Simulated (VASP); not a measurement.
Wanted: the native input for a VASP 6.6.1 run.

```
Task                   : single point
Functional             : PBE
Potentials or basis    : VASP PAW PBE potentials, release 64 (Be, H)
Cutoff                 : 520 eV
k mesh                 : 6 × 6 × 6
Occupations            : gaussian, width 0.02 eV
Spin                   : no spin polarisation
Dipole correction      : no
Further INCAR settings : ALGO = Normal; EDIFF = 1e-07; NBANDS = 16
```

The structure of BeH2 lies in POSCAR:

```
BeH2
1.0
    4.3768556451      0.0000000000      0.0000000000
   -2.1884278225      3.7904681773      0.0000000000
    0.0000000000      0.0000000000      4.7185230933
Be H
3 6
Direct
    0.0000000000      0.5000000000      0.3333333333
    0.5000000000      0.5000000000      0.6666666667
    0.5000000000      0.0000000000      0.0000000000
    0.8077632167      0.6155264334      0.5000000000
    0.1922367833      0.3844735666      0.5000000000
    0.8077632167      0.1922367833      0.1666666667
    0.1922367833      0.8077632167      0.1666666667
    0.3844735666      0.1922367833      0.8333333333
    0.6155264334      0.8077632167      0.8333333333
```

The cell was generated, and may not be a known phase.

The input as run:

INCAR

```
SYSTEM = BeH2
ALGO = Normal
EDIFF = 1E-7
ENCUT = 520
GGA = PE
ISIF = 2
ISMEAR = 0
LASPH = .TRUE.
LCHARG = .TRUE.
LELF = .TRUE.
LREAL = .FALSE.
LVHAR = .TRUE.
LWAVE = .FALSE.
NBANDS = 16
NELM = 60
PREC = Accurate
SIGMA = 0.02
```

KPOINTS

```
k-points
0
G
  6 6 6
  0 0 0
```

Potentials or basis: VASP PAW PBE potentials, release 64 (Be, H).

Launch:

```console
$ cat potpaw_PBE.64/Be/POTCAR potpaw_PBE.64/H/POTCAR > POTCAR
$ mpirun -np 1 vasp_std > vasp.out
```

It gave:

| Quantity | Value |
| --- | --- |
| Pressure | 0.0 GPa |
| Largest force | 0.004 eV/Å |
| Band gap on the k mesh | 6.00 eV (least direct gap 6.59 eV) |

Run time: 27 s on 1 thread of Intel(R) Xeon(R) Platinum 8375C CPU @ 2.90GHz (Ice Lake), with other jobs on the host, peak memory 0.2 GiB.
